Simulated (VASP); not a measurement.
Write the native input for VASP 6.6.1 that does the following.

* Task: single point
* Functional: PBE
* Potentials or basis: VASP PAW PBE potentials, release 64 (Te, Pt)
* Cutoff: 500 eV
* k mesh: 4 × 4 × 4
* Occupations: gaussian, width 0.1 eV
* Spin: no spin polarisation
* Dipole correction: no
* Further INCAR settings: ALGO = Normal; EDIFF = 1e-06; NBANDS = 35

The structure of TePt2 lies in POSCAR:

```
TePt2
1.0
   -2.7366449175      2.7366449175      3.9887523728
    2.7366449175     -2.7366449175      3.9887523728
    2.7366449175      2.7366449175     -3.9887523728
Te Pt
2 4
Direct
    0.2500000000      0.2500000000      0.0000000000
    0.7500000000      0.7500000000      0.0000000000
    0.6775014895      0.1775014895      0.8550029789
    0.1775014895      0.3224985105      0.5000000000
    0.3224985105      0.8224985105      0.1449970211
    0.8224985105      0.6775014895      0.5000000000
```

The cell was generated, and may not be a known phase.

These files were run (other wordings do the same):

INCAR

```
SYSTEM = TePt2
PREC = Accurate
ENCUT = 500
EDIFF = 1E-6
ISMEAR = 0
SIGMA = 0.1
LREAL = .FALSE.
LASPH = .TRUE.
NELM = 120
ALGO = Normal
ISIF = 2
LWAVE = .FALSE.
LCHARG = .FALSE.
GGA = PE
NBANDS = 35
GGA_COMPAT = .FALSE.
```

KPOINTS

```
regular mesh
0
G
  4 4 4
  0 0 0
```

Potentials or basis: VASP PAW PBE potentials, release 64 (Te, Pt).

Run with:

```bash
$ cat potpaw_PBE.64/Te/POTCAR potpaw_PBE.64/Pt/POTCAR > POTCAR
$ mpirun -np 1 vasp_std > vasp.out
```

Results of the run:

```json
{
 "Pressure": "-0.6 GPa",
 "Largest force": "0.118 eV/Å",
 "Band gap on the k mesh": "zero (bands 26 and 27 overlap by 0.56 eV)"
}
```

Caveat: spin-orbit coupling is left out, which moves the levels of the heavy elements.

It took 51 s on 1 thread of Intel Xeon 8481C, on a shared host, peak memory 0.27 GiB.
